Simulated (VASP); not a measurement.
Here is a VASP 6.6.1 calculation.

Contents of INCAR:

```
SYSTEM = Al2Zn
PREC     = Accurate       ! precision mode
ENCUT    = 520            ! plane-wave cutoff, eV
EDIFF    = 1E-7           ! SCF threshold, eV
ISMEAR   = 0              ! smearing method
SIGMA    = 0.15           ! smearing width, eV
LREAL    = .False.        ! projectors in reciprocal space
LASPH    = .True.         ! aspherical terms in the spheres
NELM     = 60             ! most SCF steps
ALGO     = Fast           ! electronic algorithm
ISIF     = 2              ! what is computed and relaxed
LWAVE    = .False.        ! write WAVECAR
LCHARG   = .False.        ! write CHGCAR
GGA      = CA             ! functional
NBANDS   = 16             ! bands
```

Contents of KPOINTS:

```
regular mesh
0
Gamma
  18 18 8
  0 0 0
```

POSCAR

```
Al2Zn
1.0
    2.7769496408      0.0000000000      0.0000000000
   -1.3884748204      2.4049089340      0.0000000000
    0.0000000000      0.0000000000      6.2481366918
Al Zn
2 1
Direct
    0.3333333333      0.6666666667      0.3282219152
    0.6666666667      0.3333333333      0.6717780848
    0.0000000000      0.0000000000      0.0000000000
```

Potentials or basis: VASP PAW LDA potentials, release 64 (Al, Zn).

Launch:

```console
$ cat potpaw_LDA.64/Al/POTCAR potpaw_LDA.64/Zn/POTCAR > POTCAR
$ mpirun -np 1 vasp_std > vasp.out
```

Question: Estimate the largest force.

Answer: 0.009 eV/Å.

Question: Estimate the pressure.

Answer: 9.9 GPa.

Forces on the atoms (eV/Å):
```
Al   0.000  0.000  0.009
Al   0.000  0.000 -0.009
Zn   0.000  0.000  0.000
```

Caveat: the cell stands under pressure.

Cost: the LDA single point behind this (3 atoms in its input) took 94 s of wall time on one MPI rank of AMD EPYC 9R45 (Zen 5). The host was shared with other jobs, which can slow a run.
